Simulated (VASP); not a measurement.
# Si (a cell with a defect) in VASP: a series of runs, part 2 of 2

VASP 6.6.1.

### 3 Single point, PBE

INCAR

```
SYSTEM = Si
PREC = Accurate
ENCUT = 400
EDIFF = 1E-6
ISMEAR = -1
SIGMA = 0.05
LREAL = Auto
LASPH = .TRUE.
NELM = 120
ALGO = Normal
ISIF = 2
LWAVE = .FALSE.
LCHARG = .TRUE.
GGA = PE
LELF = .TRUE.
LVHAR = .TRUE.
NBANDS = 163
ISYM = 0
GGA_COMPAT = .FALSE.
```

KPOINTS

```
Automatic mesh
0
Gamma
  1 1 1
  0.25 0.25 0.25
```

POSCAR

```
Si
1.0
   10.8655790000      0.0000000000      0.0000000000
    0.0000000000     10.8655790000      0.0000000000
    0.0000000000      0.0000000000     10.8655790000
Si
63
Direct
    0.0001400000      0.0002500000      0.0000500000
    0.9992400000      0.9993800000      0.5002600000
    0.9993500000      0.5004200000      0.9992500000
    0.0005100000      0.4996900000      0.4994700000
    0.5003200000      0.9994300000      0.9991800000
    0.4995500000      0.0006600000      0.4994600000
    0.4995800000      0.4997100000      0.0004100000
    0.1249500000      0.1250800000      0.1248500000
    0.1257000000      0.1257900000      0.6230900000
    0.1256900000      0.6233400000      0.1256300000
    0.1252800000      0.6253700000      0.6251400000
    0.6232000000      0.1257900000      0.1256300000
    0.6252400000      0.1254000000      0.6251400000
    0.6252300000      0.6253600000      0.1251900000
    0.5220300000      0.5222800000      0.5218100000
    0.2501800000      0.2502900000      0.9995000000
    0.2521100000      0.2522400000      0.5010100000
    0.2524000000      0.7502900000      0.9979800000
    0.2521400000      0.7465300000      0.4981300000
    0.7501900000      0.2524900000      0.9980200000
    0.7463800000      0.2522800000      0.4981600000
    0.7499800000      0.7501300000      0.9998200000
    0.7406500000      0.7408300000      0.5160500000
    0.3745000000      0.3746300000      0.1259400000
    0.3819500000      0.3820900000      0.6171000000
    0.3760500000      0.8741700000      0.1253800000
    0.3802300000      0.8689600000      0.6227400000
    0.8740400000      0.3761700000      0.1254100000
    0.8688700000      0.3803200000      0.6227600000
    0.8745300000      0.8746600000      0.1255500000
    0.8729500000      0.8730900000      0.6248800000
    0.2501400000      0.9997400000      0.2500600000
    0.2524100000      0.9982200000      0.7500800000
    0.2520700000      0.5012000000      0.2519800000
    0.2521700000      0.4983800000      0.7462800000
    0.7501600000      0.9981800000      0.2523600000
    0.7500000000      0.9999900000      0.7498800000
    0.7463900000      0.4983500000      0.2520400000
    0.7411600000      0.5160400000      0.7410400000
    0.3744800000      0.1261900000      0.3743900000
    0.3760900000      0.1256400000      0.8739100000
    0.3818300000      0.6173600000      0.3817300000
    0.3802600000      0.6229900000      0.8687000000
    0.8740100000      0.1256200000      0.3759900000
    0.8745400000      0.1257200000      0.8744400000
    0.8687500000      0.6229600000      0.3801900000
    0.8731600000      0.6252000000      0.8730700000
    0.9996000000      0.2502700000      0.2500800000
    0.9981200000      0.2524900000      0.7500800000
    0.9980500000      0.7502800000      0.2523600000
    0.9998800000      0.7501400000      0.7498700000
    0.5010900000      0.2522200000      0.2519900000
    0.4982700000      0.2523000000      0.7462700000
    0.4982200000      0.7465400000      0.2520300000
    0.5160700000      0.7410600000      0.7407500000
    0.1260500000      0.3746100000      0.3744000000
    0.1255200000      0.3761900000      0.8739200000
    0.1254700000      0.8741600000      0.3759800000
    0.1256200000      0.8746700000      0.8744300000
    0.6172100000      0.3820200000      0.3817800000
    0.6228700000      0.3803300000      0.8687700000
    0.6228100000      0.8689100000      0.3801600000
    0.6250200000      0.8731900000      0.8729600000
```

Potentials or basis: VASP PAW PBE potentials, release 64 (Si).

Started as:

```sh
$ cat potpaw_PBE.64/Si/POTCAR > POTCAR
$ mpirun -np 1 vasp_std > vasp.out
```

OUTCAR:

```text
SYSTEM = Si
   PREC = Accurate
   ENCUT = 400
   EDIFF = 1E-6
   ISMEAR = -1
   LREAL = Auto
   LASPH = .TRUE.
   NELM = 120
   ISIF = 2
   GGA = PE
   ISYM = 0

 ion  position               nearest neighbor table
   1  0.000  0.000  0.000-   8 2.35  59 2.36  45 2.36  30 2.36
   2  0.999  0.999  0.500-   9 2.36  58 2.36  44 2.36  31 2.37
   3  0.999  0.500  0.999-  10 2.36  28 2.36  57 2.36  47 2.37
   4  0.001  0.500  0.499-  29 2.35  46 2.35  56 2.36  11 2.36
   5  0.500  0.999  0.999-  41 2.36  12 2.36  26 2.36  63 2.37
   6  0.500  0.001  0.499-  27 2.35  62 2.35  40 2.36  13 2.36
   7  0.500  0.500  0.000-  61 2.35  43 2.35  24 2.36  14 2.36
   8  0.125  0.125  0.125-   1 2.35  32 2.36  48 2.36  16 2.36
   9  0.126  0.126  0.623-  17 2.35   2 2.36  33 2.39  49 2.39
  10  0.126  0.623  0.126-  34 2.35   3 2.36  50 2.39  18 2.39
  11  0.125  0.625  0.625-  51 2.35  35 2.35  19 2.35   4 2.36
  12  0.623  0.126  0.126-  52 2.35   5 2.36  36 2.39  20 2.39
  13  0.625  0.125  0.625-  37 2.35  21 2.35  53 2.35   6 2.36
  14  0.625  0.625  0.125-  22 2.35  38 2.35  54 2.35   7 2.36
  15  0.522  0.522  0.522-  42 2.39  60 2.39  25 2.39
  16  0.250  0.250  0.999-  24 2.35   8 2.36  57 2.36  41 2.36
  17  0.252  0.252  0.501-   9 2.35  56 2.35  40 2.35  25 2.36
[... 32 lines left out ...]
  50  0.998  0.750  0.252-  30 2.35  58 2.35  10 2.39  46 2.41
  51  1.000  0.750  0.750-  59 2.35  47 2.35  11 2.35  31 2.35
  52  0.501  0.252  0.252-  12 2.35  40 2.35  24 2.35  60 2.36
  53  0.498  0.252  0.746-  13 2.35  61 2.35  25 2.36  41 2.36
  54  0.498  0.747  0.252-  14 2.35  62 2.35  42 2.36  26 2.36
  55  0.516  0.741  0.741-  63 2.35  27 2.40  43 2.40
  56  0.126  0.375  0.374-  34 2.35  17 2.35  48 2.35   4 2.36
  57  0.126  0.376  0.874-  49 2.35   3 2.36  16 2.36  35 2.36
  58  0.125  0.874  0.376-  50 2.35   2 2.36  32 2.36  19 2.36
  59  0.126  0.875  0.874-  33 2.35  18 2.35  51 2.35   1 2.36
  60  0.617  0.382  0.382-  38 2.36  21 2.36  52 2.36  15 2.39
  61  0.623  0.380  0.869-   7 2.35  53 2.35  39 2.40  20 2.41
  62  0.623  0.869  0.380-   6 2.35  54 2.35  23 2.40  36 2.41
  63  0.625  0.873  0.873-  55 2.35  37 2.35  22 2.35   5 2.37

IMPORTANT INFORMATION: All symmetrisations will be switched off!
NOSYMM: (Re-)initialisation of all symmetry stuff for point group C_1.

----------------------------------------------------------------------------------------

                                     Primitive cell
[... 223 lines left out ...]
 non-spin polarized calculation
  energy-cutoff  :      400.00
  volume of cell :     1282.80
 maximum number of plane-waves:     23294
 NGX is ok and might be reduce to    70

 number of electron     251.9999976 magnetization

 Free energy of the ion-electron system (eV)
  ---------------------------------------------------
  ext. energy  EPLUGINS =         0.00000000
  ---------------------------------------------------
  free energy    TOTEN  =      -338.10332843 eV

  energy without entropy =     -338.09285385  energy(sigma->0) =     -338.09809114

 E-fermi :   5.7170     XC(G=0):  -9.3643

 val. band max:        5.4974264802   @ k =   0.2500  -0.2500   0.2500
 cond. band min:       5.9373835710   @ k =  -0.2500  -0.2500   0.2500
 fundamental gap:      0.4399570908
 Fermi energy:         5.7169891771

 k-point     1 :       0.2500    0.2500    0.2500
  band No.  band energies     occupation
      1      -6.0107      2.00000
      2      -5.4819      2.00000
      3      -5.4816      2.00000
      4      -5.4586      2.00000
      5      -4.9768      2.00000
      6      -4.9765      2.00000
[... 553 lines left out ...]
    137       7.5595      0.00000
    138       7.5827      0.00000
 [bands above 138 left out]

------------------------ aborting loop because EDIFF is reached ----------------------------------------

  FORCE on cell =-STRESS in cart. coord.  units (eV):
  Direction    XX          YY          ZZ          XY          YZ          ZX
  --------------------------------------------------------------------------------------
  -------------------------------------------------------------------------------------
  Total        3.5491786      3.5386701      3.5602689      1.6006999      1.6351860      1.6684304
  in kB        4.4328172      4.4196923      4.4466686      1.9992259      2.0422981      2.0838194
  external PRESSURE =       4.4330594 kB  Pullay stress =       0.0000000 kB

 VOLUME and BASIS-vectors are now :
 -----------------------------------------------------------------------------
  energy-cutoff  :      400.00
  volume of cell :     1282.80
      direct lattice vectors                 reciprocal lattice vectors
    10.865579000  0.000000000  0.000000000     0.092033752  0.000000000  0.000000000
     0.000000000 10.865579000  0.000000000     0.000000000  0.092033752  0.000000000
     0.000000000  0.000000000 10.865579000     0.000000000  0.000000000  0.092033752

 POSITION                                       TOTAL-FORCE (eV/Angst)
 -----------------------------------------------------------------------------------
      0.00152      0.00272      0.00054        -0.052878     -0.052266     -0.051745
     10.85732     10.85884      5.43561         0.019701      0.019991     -0.155939
     10.85852      5.43735     10.85743         0.019405     -0.153515      0.018698
      0.00554      5.42942      5.42703        -0.051312      0.015738      0.014873
      5.43627     10.85939     10.85667        -0.154108      0.019761      0.021287
      5.42790      0.00717      5.42692         0.016187     -0.053265      0.015608
[... 55 lines left out ...]
      6.76719      9.44121      4.13066         0.251404      0.081285     -0.007041
      6.79120      9.48771      9.48522         0.200606     -0.003318     -0.002441
 -----------------------------------------------------------------------------------
    total drift:                               -0.004650     -0.007686     -0.005332

  FREE ENERGIE OF THE ION-ELECTRON SYSTEM (eV)
  ---------------------------------------------------
  free  energy   TOTEN  =      -338.1033284267 eV

  energy  without entropy=     -338.0928538461  energy(sigma->0) =     -338.09809114
```

OSZICAR:

```text
N       E                     dE             d eps       ncg     rms          rms(c)
DAV:   1     0.564711867988E+03    0.56471E+03   -0.82249E+04  1304   0.103E+03
DAV:   2    -0.281296620225E+03   -0.84601E+03   -0.80349E+03  1556   0.169E+02
DAV:   3    -0.341806581068E+03   -0.60510E+02   -0.59362E+02  1584   0.403E+01
DAV:   4    -0.343474410771E+03   -0.16678E+01   -0.16566E+01  1600   0.808E+00
DAV:   5    -0.343525601706E+03   -0.51191E-01   -0.51072E-01  1592   0.131E+00    0.266E+01
DAV:   6    -0.339634931040E+03    0.38907E+01   -0.32362E+00  1568   0.281E+00    0.161E+01
DAV:   7    -0.338072044021E+03    0.15629E+01   -0.45647E+00  1520   0.351E+00    0.144E+00
DAV:   8    -0.338089601549E+03   -0.17558E-01   -0.34820E-01  1552   0.110E+00    0.817E-01
DAV:   9    -0.338097083982E+03   -0.74824E-02   -0.32034E-02  1552   0.366E-01    0.410E-01
DAV:  10    -0.338101634132E+03   -0.45502E-02   -0.10336E-02  1456   0.183E-01    0.199E-01
DAV:  11    -0.338102959500E+03   -0.13254E-02   -0.12254E-03  1552   0.736E-02    0.974E-02
DAV:  12    -0.338103299009E+03   -0.33951E-03   -0.45418E-04  1488   0.465E-02    0.297E-02
DAV:  13    -0.338103326425E+03   -0.27416E-04   -0.76577E-05  1592   0.169E-02    0.122E-02
DAV:  14    -0.338103328496E+03   -0.20712E-05   -0.57174E-06  1512   0.530E-03    0.631E-03
DAV:  15    -0.338103328427E+03    0.69675E-07   -0.29297E-06  1112   0.344E-03
   1 F= -.33810333E+03 E0= -.33809809E+03  d E =-.104746E-01
```

stdout:

```text
POSCAR found type information on POSCAR Si
 POSCAR found :  1 types and      63 ions
 scaLAPACK will be used
 LDA part: xc-table for (Slater+PW92), standard interpolation
 POSCAR, INCAR and KPOINTS ok, starting setup
 FFT: planning ... GRIDC
 FFT: planning ... GRID_SOFT
 FFT: planning ... GRID
 WAVECAR not read
 entering main loop
```

Wall time 23 min (1 thread of Oxide Virtual Turin-like, shared host); peak memory 0.85 GiB.

What came out:

- Free energy: -338.1033 eV
- Pressure: 0.4 GPa
- Largest force: 0.450 eV/Å
- Band gap on the k mesh: 0.44 eV

Forces on the atoms (eV/Å):
```
Si  -0.053 -0.052 -0.052
Si   0.020  0.020 -0.156
Si   0.019 -0.154  0.019
Si  -0.051  0.016  0.015
Si  -0.154  0.020  0.021
Si   0.016 -0.053  0.016
Si   0.014  0.014 -0.052
Si   0.022  0.022  0.021
Si  -0.004 -0.004  0.413
Si  -0.004  0.413 -0.005
Si  -0.007 -0.060 -0.061
Si   0.413 -0.005 -0.005
Si  -0.060 -0.007 -0.060
Si  -0.060 -0.059 -0.006
Si  -0.146 -0.149 -0.144
Si  -0.043 -0.043 -0.015
Si  -0.007 -0.007 -0.335
Si   0.007 -0.212 -0.038
Si  -0.012  0.076  0.048
Si  -0.212  0.006 -0.038
Si   0.075 -0.010  0.047
Si   0.012  0.011  0.016
Si  -0.196 -0.196 -0.345
Si   0.055  0.054 -0.019
Si   0.049  0.048  0.357
Si  -0.015 -0.017  0.004
Si  -0.008  0.081  0.250
Si  -0.018 -0.014  0.004
Si   0.081 -0.008  0.250
Si   0.053  0.053  0.019
Si  -0.002 -0.003  0.200
Si  -0.042 -0.016 -0.041
Si   0.007 -0.039 -0.212
Si  -0.007 -0.336 -0.008
Si  -0.012  0.048  0.076
Si  -0.212 -0.038  0.006
Si   0.010  0.017  0.013
Si   0.076  0.048 -0.011
Si  -0.203 -0.347 -0.202
Si   0.054 -0.018  0.054
Si  -0.016  0.005 -0.019
Si   0.050  0.360  0.049
Si  -0.008  0.251  0.080
Si  -0.017  0.004 -0.015
Si   0.054  0.019  0.053
Si   0.081  0.250 -0.010
Si  -0.002  0.199 -0.002
Si  -0.014 -0.043 -0.042
Si  -0.038  0.007 -0.210
Si  -0.039 -0.212  0.006
Si   0.017  0.011  0.013
Si  -0.336 -0.007 -0.007
Si   0.047 -0.011  0.076
Si   0.047  0.075 -0.013
Si  -0.347 -0.201 -0.198
Si  -0.019  0.054  0.055
Si   0.004 -0.015 -0.019
Si   0.004 -0.017 -0.016
Si   0.018  0.053  0.053
Si   0.359  0.050  0.050
Si   0.250 -0.008  0.081
Si   0.251  0.081 -0.007
Si   0.201 -0.003 -0.002
```

Levels at points of the mesh, in eV from the valence-band top:
```tsv
k point	band 123	band 124	band 125	band 126	band 127	band 128	band 129	band 130
(0.25, 0.25, 0.25)	-0.51	-0.25	-0.25	-0.19	0.61	0.61	1.11	1.11
```
